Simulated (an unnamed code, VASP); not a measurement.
## One calculation of Ni, two programs

```
CELL_PARAMETERS angstrom
2.48291 0.00000 0.00000
-1.24146 2.15027 0.00000
0.00000 0.00000 4.08863
ATOMIC_POSITIONS crystal
Ni 0.33333 0.66667 0.75000
Ni 0.66667 0.33333 0.25000
```

Alike in both runs: task single point; functional PBE; k mesh 20 × 20 × 10; occupations gaussian, width 0.05 eV; collinear spin.

|  | VASP | unnamed code |
| --- | --- | --- |
| version | VASP 6.6.1 | unnamed code |
| potentials or method | VASP PAW PBE potentials, release 64 (Ni) | scalar-relativistic, plane waves, PAW |
| plane-wave cutoff (eV) | 600 | 600 |
| valence electrons in the cell | 20 | 36 |

```tsv
	VASP	unnamed code	unnamed code less VASP
gap on the k mesh at the Fermi level (eV)	none	none	-
pressure (GPa)	-0.7	0.0	+0.69
traceless stress, the component that is largest in VASP (GPa)	1.26	0.00	-1.258
net moment per atom (μB)	0.00	0.64	+0.643
size of the moment on the site where the two differ most (μB)	0.30	0.68	+0.385
```

The net moments are unlike, so the other rows may belong to different states. Site moments also hang on the region over which each program counts them. A gap of «none» marks a metal or a gap that the smearing closes. VASP's potentials hold 20 valence electrons a cell and the unnamed code's 36, so a difference there can come from the potentials and not from the codes. The unnamed code's warnings: seeded moment not kept.
